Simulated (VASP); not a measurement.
Input of a VASP 6.6.1 run:

File INCAR:

```
  PREC = Accurate
  ENCUT = 500
  EDIFF = 1E-6
  ISMEAR = 0
  SIGMA = 0.1
  LREAL = F
  LASPH = T
  NELM = 120
  ALGO = Normal
  ISIF = 2
  LWAVE = F
  LCHARG = T
  GGA = PE
  LELF = T
  LVHAR = T
  NBANDS = 26
  GGA_COMPAT = F
```

KPOINTS

```
regular mesh
0
Gamma
  12 6 6
```

File POSCAR:

```
In2SiS
1.0
    3.2763401093      0.0000000000      0.0568360519
    0.0000000000      5.4612727059      0.0000000000
   -0.0971152804      0.0000000000      5.5975521603
In Si S
2 1 1
Direct
    0.5000000000      0.7920657733      0.5000000000
    0.0000000000      0.3033333694      0.5000000000
    0.5000000000      0.9007746980      0.0000000000
    0.0000000000      0.1830491093      0.0000000000
```

Potentials or basis: VASP PAW PBE potentials, release 64 (In_d, Si, S).

Command:

```bash
$ cat potpaw_PBE.64/In_d/POTCAR potpaw_PBE.64/Si/POTCAR potpaw_PBE.64/S/POTCAR > POTCAR
$ mpirun -np 1 vasp_std > vasp.out
```

Problem. Predict the pressure.

Solution. -0.1 GPa.

Problem. What does it give for the band gap on the k mesh?

Solution. Zero (bands 18 and 19 overlap by 3.00 eV).

Forces on the atoms (eV/Å):
```
In   0.000  0.002  0.000
In   0.000 -0.002  0.000
Si   0.000  0.037  0.000
S    0.000 -0.036  0.000
```

Caveat: spin-orbit coupling is left out, which moves the levels of the heavy elements.

The PBE single point behind this (4 atoms in its input) took 5.5 min (wall time) on one MPI rank of Intel Xeon 8259CL. The host was shared with other jobs.
